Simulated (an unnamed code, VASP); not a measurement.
# Cd: VASP beside the unnamed code

```
Cd
1.0
    14.00000    0.00000    0.00000
     0.00000   14.40000    0.00000
     0.00000    0.00000   14.80000
Cd
1
Direct
  0.50000 0.50000 0.50000
```

Alike in both runs: task single point; functional HSE06; k mesh 1 × 1 × 1; occupations fermi-dirac, width 0.01 eV; collinear spin.

|  | VASP | unnamed code |
| --- | --- | --- |
| version | VASP 6.6.1 | unnamed code |
| potentials or method | VASP PAW PBE potentials, release 64 (Cd) | plane waves (420 eV) with PAW, scalar-relativistic |
| plane-wave cutoff (eV) | 520 | 420 |
| valence electrons in the cell | 12 | 20 |

|  | VASP | unnamed code | unnamed code less VASP |
| --- | --- | --- | --- |
| gap on the k mesh at the Fermi level (eV) | 5.00 | 5.00 | -0.005 |
| net moment per atom (μB) | 0.00 | 0.00 | 0.000 |

VASP's potentials hold 12 valence electrons a cell and the unnamed code's 20, so a difference there can come from the potentials and not from the codes. The unnamed code's warnings: seeded moment not kept, stability check not made, unseeded exchange loop.
